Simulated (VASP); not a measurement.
Write the native input for VASP 6.6.1 that does the following.

```yaml
Task: single point
Functional: PBEsol
Potentials_or_basis: VASP PAW PBE potentials, release 64 (Ta_pv)
Cutoff: 500 eV
k_mesh: 18 × 18 × 18
Occupations: gaussian, width 0.1 eV
Spin: no spin polarisation
Dipole_correction: no
Further_INCAR_settings: ALGO = Normal; EDIFF = 1e-06; NBANDS = 12
```

The structure of Ta lies in POSCAR:

```
Ta
1.0
    0.0000000000      2.0878328743      2.0878328743
    2.0878328743      0.0000000000      2.0878328743
    2.0878328743      2.0878328743      0.0000000000
Ta
1
Direct
    0.0000000000      0.0000000000      0.0000000000
```

This isn't the form of Ta at room conditions, which is bcc.

These files were run (other wordings do the same):

INCAR

```
  PREC = Accurate
  ENCUT = 500
  EDIFF = 1E-6
  ISMEAR = 0
  SIGMA = 0.1
  LREAL = F
  LASPH = T
  NELM = 120
  ALGO = Normal
  ISIF = 2
  LWAVE = F
  LCHARG = F
  GGA = PS
  NBANDS = 12
  GGA_COMPAT = F
```

KPOINTS

```
Automatic mesh
0
Gamma
  18 18 18
```

Potentials or basis: VASP PAW PBE potentials, release 64 (Ta_pv).

Command:

```sh
$ cat potpaw_PBE.64/Ta_pv/POTCAR > POTCAR
$ mpirun -np 1 vasp_std > vasp.out
```

Results of the run:

```yaml
Pressure: 0.1 GPa
Band_gap_on_the_k_mesh: zero (an odd number of electrons rules out a gap without spin polarisation)
```

Caveat: the PAW data sets were made with another functional, which shifts forces and pressure a little; spin-orbit coupling is left out, which moves the levels of the heavy elements.

Wall time 29 s on 1 thread of Intel Xeon 8481C, with other jobs on the host, peak memory 0.17 GiB.
